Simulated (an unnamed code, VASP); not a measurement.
# One calculation of BN, two programs

```xyz
2
Lattice="0.0000 1.7866 1.7866 1.7866 0.0000 1.7866 1.7866 1.7866 0.0000" Properties=species:S:1:pos:R:3 pbc="T T T"
B     0.0000    0.0000    0.0000
N     0.8933    0.8933    0.8933
```

Alike in both runs: task single point; functional r2SCAN; k mesh 12 × 12 × 12; occupations gaussian, width 0.02 eV; no spin polarisation.

```csv
,VASP,unnamed code
version,VASP 6.6.1,unnamed code
potentials or method,"VASP PAW PBE potentials, release 64 (B_h, N_h)","scalar-relativistic, plane waves, PAW"
plane-wave cutoff (eV),1460,500
valence electrons in the cell,8,8
```

The unnamed code gave:

- gap on the k mesh at the Fermi level (eV): 5.04
- least direct gap on the mesh (eV): 9.74
- pressure (GPa): 12.6

Problem. Which values does VASP return?

Solution. gap on the k mesh at the Fermi level (eV): 5.04; least direct gap on the mesh (eV): 9.72; pressure (GPa): 12.1.

VASP's potentials were made for PBE, not for r2SCAN.

Time and hardware:

- unnamed code: 1.2 s of wall time on 1 thread of an Intel Xeon Platinum 8488C (Sapphire Rapids), started by `dft run input.yaml --threads 1 --pin off --max-ram 2560MiB --backend cpu --events-out ev --progress --plain --runs-dir out`.

Each time is that of a single run on a shared host, so it is rough. A time includes anything else that the run computed. The unnamed code was a development build.
